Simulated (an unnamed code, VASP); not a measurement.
**One calculation of InSb, two programs**

The input INCAR:

```
  PREC = Accurate
  ENCUT = 520
  EDIFF = 1E-6
  ISMEAR = 0
  SIGMA = 0.15
  LREAL = F
  LASPH = T
  NELM = 100
  ALGO = Normal
  ISIF = 2
  LWAVE = F
  LCHARG = F
  GGA = PE
  NBANDS = 16
```

File KPOINTS:

```
regular mesh
0
Gamma
  12 12 12
```

File POSCAR:

```
InSb
1.0
    0.0000000000      3.4982280000      3.1095360000
    3.4982280000      0.0000000000      3.1095360000
    3.4982280000      3.4982280000      0.0000000000
In Sb
1 1
Direct
    0.0000000000      0.0000000000      0.0000000000
    0.7500000000      0.7500000000      0.7500000000
```

Input for the unnamed code:

```yaml
crystal:
  lattice:
    - [0.0, 3.498228, 3.109536]
    - [3.498228, 0.0, 3.109536]
    - [3.498228, 3.498228, 0.0]
  atoms:
    - { symbol: In, position: [0.0, 0.0, 0.0] }
    - { symbol: Sb, position: [0.75, 0.75, 0.75] }
basis:
  ecutwfc: 420
kpoints:
  mp_grid: { grid: [12, 12, 12] }
hamiltonian:
  xc: pbe
scf:
  occupations: { method: gaussian, width: 0.15 }
output:
  forces: true
  stress: true
  eigenvalues: true
```

Change from the starting cell: strain +0.080 along x and y, -0.040 along z, atoms carried along.

Alike in both runs: task single point; functional PBE; k mesh 12 × 12 × 12; occupations gaussian, width 0.15 eV; no spin polarisation.

```csv
,VASP,unnamed code
version,VASP 6.6.1,unnamed code
potentials or method,"VASP PAW PBE potentials, release 64 (In_d, Sb)","scalar-relativistic, plane waves, PAW"
plane-wave cutoff (eV),520,420
valence electrons in the cell,18,28
```

|  | VASP | unnamed code | unnamed code less VASP |
| --- | --- | --- | --- |
| gap on the k mesh at the Fermi level (eV) | 0.20 | 0.20 | +0.003 |
| least direct gap on the mesh (eV) | 0.44 | 0.44 | 0.000 |
| pressure (GPa) | -1.5 | -1.5 | +0.02 |
| traceless stress, the component that is largest in VASP (GPa) | 1.66 | 1.66 | 0.000 |

With one functional, cell and mesh, what is left measures potentials, basis and numerics. VASP's potentials hold 18 valence electrons a cell and the unnamed code's 28, so a difference there can come from the potentials and not from the codes.

Neither program's run includes spin-orbit coupling.

Run times:

|  | unnamed code | VASP |
| --- | --- | --- |
| wall time | 16 s | not given |
| run on | 1 thread | 1 core |
| processor | Intel Xeon Platinum 8488C (Sapphire Rapids) | Intel Xeon Platinum 8259CL (Skylake/Cascade Lake) |
| launch command | `dft run input.yaml --threads 1 --pin off --max-ram 2560MiB --backend cpu --events-out ev --progress --plain --runs-dir out` | `mpirun -np 1 vasp_std > vasp.out` |

Each time is that of a single run on a host shared with other jobs, which can slow it. A time includes anything else that the run computed. The unnamed code was a development build. These times show the scale of the cost.
